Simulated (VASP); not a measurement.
# CsLiMoO4 (F-43m) in VASP: single point with LDA

Aim: the single point of CsLiMoO4 with LDA.

Program: VASP 6.6.1. These are calculated values, not measurements. Logs are shortened: lines on timing, memory, paths and dates and some standing lists are left out, and cuts for length are marked.

**1. The cell of the first run**

It takes space group F-43m (No. 216, cubic). Conventional cell: a = 8.392 Å, b = 8.392 Å, c = 8.392 Å, α = 90.00°, β = 90.00°, γ = 90.00°. Cs (site symmetry -43m) has 12 O at 3.49 Å and 4 Li at 3.63 Å and 6 Mo at 4.20 Å within 4.6 Å. Li (site symmetry -43m) has 4 O at 1.87 Å within 2.5 Å. Within 2.3 Å of Mo (site symmetry -43m) lie 4 O at 1.76 Å. Within 2.3 Å of O (site symmetry 3m) lie 1 Mo at 1.76 Å and 1 Li at 1.87 Å.

**2. Single point, LDA**

Input file INCAR:

```
PREC     = Accurate       # precision mode
ENCUT    = 750            # plane-wave cutoff, eV
EDIFF    = 1E-6           # SCF threshold, eV
ISMEAR   = 0              # smearing method
SIGMA    = 0.01           # smearing width, eV
LREAL    = False          # projectors in reciprocal space
LASPH    = True           # aspherical terms in the spheres
NELM     = 120            # most SCF steps
ALGO     = Normal         # electronic algorithm
ISIF     = 2              # what is computed and relaxed
LWAVE    = False          # write WAVECAR
LCHARG   = True           # write CHGCAR
GGA      = CA             # functional
LELF     = True           # ELF
LVHAR    = True         
NBANDS   = 34             # bands
GGA_COMPAT= False
```

Input file KPOINTS:

```
Automatic mesh
0
Gamma
  6 6 6
```

Input file POSCAR:

```
CsLiMoO4
1.0
    0.0000000000      4.1960310000      4.1960310000
    4.1960310000      0.0000000000      4.1960310000
    4.1960310000      4.1960310000      0.0000000000
Cs Li Mo O
1 1 1 4
Direct
    0.7500000000      0.7500000000      0.7500000000
    0.5000000000      0.5000000000      0.5000000000
    0.2500000000      0.2500000000      0.2500000000
    0.8863670000      0.3712110000      0.3712110000
    0.3712110000      0.3712110000      0.8863670000
    0.3712110000      0.8863670000      0.3712110000
    0.3712110000      0.3712110000      0.3712110000
```

Potentials or basis: VASP PAW LDA potentials, release 64 (Cs_sv, Li_sv, Mo_sv, O).

Started as:

```console
$ cat potpaw_LDA.64/Cs_sv/POTCAR potpaw_LDA.64/Li_sv/POTCAR potpaw_LDA.64/Mo_sv/POTCAR potpaw_LDA.64/O/POTCAR > POTCAR
$ mpirun -np 1 vasp_std > vasp.out
```

OUTCAR:

```text
PREC = Accurate
   ENCUT = 750
   EDIFF = 1E-6
   ISMEAR = 0
   LREAL = False
   LASPH = True
   NELM = 120
   ISIF = 2
   GGA = CA

 ion  position               nearest neighbor table
   1  0.750  0.750  0.750-
   2  0.500  0.500  0.500-   7 1.87   5 1.87   6 1.87   4 1.87
   3  0.250  0.250  0.250-   4 1.76   5 1.76   6 1.76   7 1.76
   4  0.886  0.371  0.371-   3 1.76   2 1.87
   5  0.371  0.371  0.886-   3 1.76   2 1.87
   6  0.371  0.886  0.371-   3 1.76   2 1.87
   7  0.371  0.371  0.371-   3 1.76   2 1.87

  LATTYP: Found a face centered cubic cell.
 ALAT       =     8.3920620000

  Lattice vectors:

 A1 = (   0.0000000000,   4.1960310000,   4.1960310000)
 A2 = (   4.1960310000,   0.0000000000,   4.1960310000)
 A3 = (   4.1960310000,   4.1960310000,   0.0000000000)

Analysis of symmetry for initial positions (statically):
=====================================================================
 Subroutine PRICEL returns:
 Original cell was already a primitive cell.

 Routine SETGRP: Setting up the symmetry group for a
 face centered cubic supercell.

 Subroutine GETGRP returns: Found 24 space group operations
 (whereof 24 operations were pure point group operations)
 out of a pool of 48 trial point group operations.

The static configuration has the point symmetry T_d .

Analysis of symmetry for dynamics (positions and initial velocities):
=====================================================================
 Subroutine PRICEL returns:
 Original cell was already a primitive cell.

 Routine SETGRP: Setting up the symmetry group for a
 face centered cubic supercell.

 Subroutine GETGRP returns: Found 24 space group operations
 (whereof 24 operations were pure point group operations)
 out of a pool of 48 trial point group operations.

The dynamic configuration has the point symmetry T_d .

 Subroutine INISYM returns: Found 24 space group operations
 (whereof 24 operations are pure point group operations),
 and found     1 'primitive' translations

----------------------------------------------------------------------------------------

                                     Primitive cell

  volume of cell :     147.7563

  direct lattice vectors                    reciprocal lattice vectors
     0.000000000  4.196031000  4.196031000    -0.119160225  0.119160225  0.119160225
     4.196031000  0.000000000  4.196031000     0.119160225 -0.119160225  0.119160225
     4.196031000  4.196031000  0.000000000     0.119160225  0.119160225 -0.119160225

  length of vectors
     5.934083948  5.934083948  5.934083948     0.206391565  0.206391565  0.206391565

  position of ions in fractional coordinates (direct lattice)
     0.750000000  0.750000000  0.750000000
     0.500000000  0.500000000  0.500000000
     0.250000000  0.250000000  0.250000000
     0.886367000  0.371211000  0.371211000
     0.371211000  0.371211000  0.886367000
     0.371211000  0.886367000  0.371211000
     0.371211000  0.371211000  0.371211000

  ion indices of the primitive-cell ions
   primitive index   ion index
                 1           1
                 2           2
                 3           3
                 4           4
                 5           5
                 6           6
                 7           7

----------------------------------------------------------------------------------------

 KPOINTS: Automatic mesh

Automatic generation of k-mesh.
 Grid dimensions read from file:
 generate k-points for:    6    6    6

 Generating k-lattice:

  Cartesian coordinates                     Fractional coordinates (reciprocal lattice)
    -0.019860038  0.019860038  0.019860038     0.166666667  0.000000000  0.000000000
     0.019860038 -0.019860038  0.019860038     0.000000000  0.166666667  0.000000000
     0.019860038  0.019860038 -0.019860038     0.000000000  0.000000000  0.166666667

  Length of vectors
     0.034398594  0.034398594  0.034398594

  Shift w.r.t. Gamma in fractional coordinates (k-lattice)
     0.000000000  0.000000000  0.000000000

 Subroutine IBZKPT returns following result:
 ===========================================

 Found     16 irreducible k-points:

 Following reciprocal coordinates:
            Coordinates               Weight
  0.000000  0.000000  0.000000      1.000000
  0.166667  0.000000  0.000000      8.000000
  0.333333  0.000000  0.000000      8.000000
  0.500000  0.000000  0.000000      4.000000
  0.166667  0.166667  0.000000      6.000000
  0.333333  0.166667  0.000000     24.000000
[... 8 lines left out ...]
 -0.333333  0.333333  0.166667     24.000000
 -0.333333  0.500000  0.166667     12.000000
   k-points           NKPTS =     16   k-points in BZ     NKDIM =     16   number of bands    NBANDS=     34
   number of dos      NEDOS =    301   number of ions     NIONS =      7
   total plane-waves  NPLWV = 157464
   dimension x,y,z NGX =    54 NGY =   54 NGZ =   54
   dimension x,y,z NGXF=   108 NGYF=  108 NGZF=  108
   ions per type =               1   1   1   4
   NGX,Y,Z   is equivalent  to a cutoff of  15.13, 15.13, 15.13 a.u.
   NGXF,Y,Z  is equivalent  to a cutoff of  30.26, 30.26, 30.26 a.u.
 SYSTEM =  unknown system
   PREC   = accura    normal or accurate (medium, high low for compatibility)
   ISTART =      0    job   : 0-new  1-cont  2-samecut
   ICHARG =      2    charge: 1-file 2-atom 10-const
   ISPIN  =      1    spin polarized calculation?
   LNONCOLLINEAR =      F non collinear calculations
   LSORBIT =      F    spin-orbit coupling
   LASPH  =      T    aspherical Exc in radial PAW
   ENCUT  =  750.0 eV  55.12 Ry    7.42 a.u.  13.25 13.25 13.25*2*pi/ulx,y,z
   NELM   =    120;   NELMIN=  2; NELMDL= -5     # of ELM steps
   EDIFF  = 0.1E-05   stopping-criterion for ELM
   LREAL  =      F    real-space projection
   EDIFFG = 0.1E-04   stopping-criterion for IOM
   NSW    =      0    number of steps for IOM
   IBRION =     -1    ionic relax: 0-MD 1-quasi-New 2-CG
   NFREE  =      0    steps in history (QN), initial steepest desc. (CG)
   ISIF   =      2    stress and relaxation
   ISYM   =      2    0-nonsym 1-usesym 2-fastsym
   POTIM  = 0.5000    time-step for ionic-motion
   TEBEG  =    0.0;   TEEND  =   0.0 temperature during run
   PSTRESS=    0.0 pullay stress
   NELECT =      50.0000    total number of electrons
   NUPDOWN=      -1.0000    fix difference up-down
   EMIN   =  10.00;   EMAX   =-10.00  energy-range for DOS
   EFERMI =   0.00;   METHOD = LEGACY
   ISMEAR =     0;   SIGMA  =   0.01  broadening in eV -4-tet -1-fermi 0-gaus
   EFERMI_NEDOS =   21; number of points for ismear=-14 and -15
   IALGO  =     38    algorithm
   IMIX   =      4    mixing-type and parameters
     AMIX     =   0.40;   BMIX     =  1.00
     AMIX_MAG =   1.60;   BMIX_MAG =  1.00
  volume/ion in A,a.u.               =      21.11       142.44
  Fermi-wavevector in a.u.,A,eV,Ry     =   1.140817  2.155832 17.707498  1.301464
  Thomas-Fermi vector in A             =   2.277519
   LORBIT       =      0    0 simple, 1 ext, 2 COOP (PROOUT), +10 PAW based schemes
   GGA     = CA    functional components
   LHFCALC =     F    Hartree Fock is set to
   AEXX    =    0.0000 exact exchange contribution
   IVDW    =     0    specifies the selected vdW correction
   LEPSILON=     F    determine dielectric tensor
   LRPA    =     F    only Hartree local field effects (RPA)
 non-spin polarized calculation
 Gauss-broadening in eV      SIGMA  =   0.01
  energy-cutoff  :      750.00
  volume of cell :      147.76
 maximum number of plane-waves:      6934
 NGX is ok and might be reduce to    54

 number of electron      50.0000000 magnetization

 Free energy of the ion-electron system (eV)
  ---------------------------------------------------
  ext. energy  EPLUGINS =         0.00000000
  ---------------------------------------------------
  free energy    TOTEN  =       -53.08249799 eV

  energy without entropy =      -53.08249799  energy(sigma->0) =      -53.08249799

 E-fermi :  -1.0768     XC(G=0):  -8.3193

 val. band max:       -1.1657649478   @ k =   0.5000   0.0000   0.0000
 cond. band min:       3.2701212463   @ k =   0.5000   0.5000   0.0000
 fundamental gap:      4.4358861941
 Fermi energy:        -1.0767647574

 k-point     1 :       0.0000    0.0000    0.0000
  band No.  band energies     occupation
      1     -61.0235      2.00000
      2     -41.4854      2.00000
      3     -35.5958      2.00000
      4     -35.5958      2.00000
      5     -35.5958      2.00000
      6     -20.1822      2.00000
[... 26 lines left out ...]
     33       6.6525      0.00000
     34       6.6525      0.00000

 k-point     2 :       0.1667    0.0000    0.0000
  band No.  band energies     occupation
      1     -61.0235      2.00000
      2     -41.4854      2.00000
      3     -35.5958      2.00000
      4     -35.5958      2.00000
      5     -35.5958      2.00000
      6     -20.1797      2.00000
[... 26 lines left out ...]
     33       6.7302      0.00000
     34       6.7302      0.00000

 k-point     3 :       0.3333    0.0000    0.0000
  band No.  band energies     occupation
      1     -61.0235      2.00000
      2     -41.4854      2.00000
      3     -35.5959      2.00000
      4     -35.5958      2.00000
      5     -35.5958      2.00000
      6     -20.1749      2.00000
[... 26 lines left out ...]
     33       6.8814      0.00000
     34       6.8814      0.00000
[... 408 lines left out ...]
 k-point    15 :      -0.3333    0.3333    0.1667
  band No.  band energies     occupation
      1     -61.0235      2.00000
      2     -41.4854      2.00000
      3     -35.5959      2.00000
      4     -35.5959      2.00000
      5     -35.5958      2.00000
      6     -20.1708      2.00000
[... 26 lines left out ...]
     33       6.8262      0.00000
     34       7.2546      0.00000

 k-point    16 :      -0.3333    0.5000    0.1667
  band No.  band energies     occupation
      1     -61.0235      2.00000
      2     -41.4854      2.00000
      3     -35.5959      2.00000
      4     -35.5959      2.00000
      5     -35.5959      2.00000
      6     -20.1704      2.00000
[... 26 lines left out ...]
     33       7.1069      0.00000
     34       7.2597      0.00000

------------------------ aborting loop because EDIFF is reached ----------------------------------------

  FORCE on cell =-STRESS in cart. coord.  units (eV):
  Direction    XX          YY          ZZ          XY          YZ          ZX
  --------------------------------------------------------------------------------------
  -------------------------------------------------------------------------------------
  Total       -1.5011940     -1.5011940     -1.5011940     -0.0000000      0.0000000     -0.0000000
  in kB      -16.2780107    -16.2780107    -16.2780107     -0.0000000      0.0000000     -0.0000000
  external PRESSURE =     -16.2780107 kB  Pullay stress =       0.0000000 kB

 VOLUME and BASIS-vectors are now :
 -----------------------------------------------------------------------------
  energy-cutoff  :      750.00
  volume of cell :      147.76
      direct lattice vectors                 reciprocal lattice vectors
     0.000000000  4.196031000  4.196031000    -0.119160225  0.119160225  0.119160225
     4.196031000  0.000000000  4.196031000     0.119160225 -0.119160225  0.119160225
     4.196031000  4.196031000  0.000000000     0.119160225  0.119160225 -0.119160225

 POSITION                                       TOTAL-FORCE (eV/Angst)
 -----------------------------------------------------------------------------------
      6.29405      6.29405      6.29405        -0.000000      0.000000      0.000000
      4.19603      4.19603      4.19603        -0.000000      0.000000      0.000000
      2.09802      2.09802      2.09802        -0.000000      0.000000      0.000000
      3.11523      5.27684      5.27684         0.064554     -0.064554     -0.064554
      5.27684      5.27684      3.11523        -0.064554     -0.064554      0.064554
      5.27684      3.11523      5.27684        -0.064554      0.064554     -0.064554
      3.11523      3.11523      3.11523         0.064554      0.064554      0.064554
 -----------------------------------------------------------------------------------
    total drift:                               -0.000000     -0.000000     -0.000000

  FREE ENERGIE OF THE ION-ELECTRON SYSTEM (eV)
  ---------------------------------------------------
  free  energy   TOTEN  =       -53.0824979858 eV

  energy  without entropy=      -53.0824979858  energy(sigma->0) =      -53.08249799
```

Run time: 4.2 min. Hardware: 1 thread of Intel Xeon 8481C, shared host; peak memory 0.4 GiB.

What came out:

```
Free energy            : -53.0825 eV
Pressure               : -1.6 GPa
Largest force          : 0.112 eV/Å
Band gap on the k mesh : 4.44 eV (least direct gap 4.48 eV)
```

Forces in eV/Å, atoms in the order of the input:
```
Cs   0.000  0.000  0.000
Li   0.000  0.000  0.000
Mo   0.000  0.000  0.000
O    0.065 -0.065 -0.065
O   -0.065 -0.065  0.065
O   -0.065  0.065 -0.065
O    0.065  0.065  0.065
```

Caveat: spin-orbit coupling is left out, which moves the levels of the heavy elements. A k mesh can miss the band edges.
